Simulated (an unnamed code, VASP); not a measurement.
One calculation of CaO, two programs

```xyz
2
Lattice="0.0000 2.2944 2.2944 2.2944 0.0000 2.2944 2.2944 2.2944 0.0000" Properties=species:S:1:pos:R:3 pbc="T T T"
Ca    0.0000    0.0000    0.0000
O     2.2944    2.2944    2.2944
```

Alike in both runs: task relaxation of cell and atoms; functional PBE; k mesh 12 × 12 × 12; occupations fermi-dirac, width 0.05 eV; no spin polarisation.

```csv
,VASP,unnamed code
version,VASP 6.6.1,unnamed code
potentials or method,"VASP PAW PBE potentials, release 64 (Ca_sv, O)","PAW with the unnamed code's default frozen-core files, scalar-relativistic"
plane-wave cutoff (eV),600,420
valence electrons in the cell,16,16
```

VASP gave:

| Property | Result |
| --- | --- |
| relaxed volume (Å³/atom) | 14.16 |
| relaxed length of the cell vector where the two differ most in proportion (Å) | 3.422 |

Question: What did the unnamed code give for the same quantities?

Answer: Relaxed volume (Å³/atom): 14.09; relaxed length of the cell vector where the two differ most in proportion (Å): 3.416.

Noted on VASP's run: the volume moved by over 15 %.
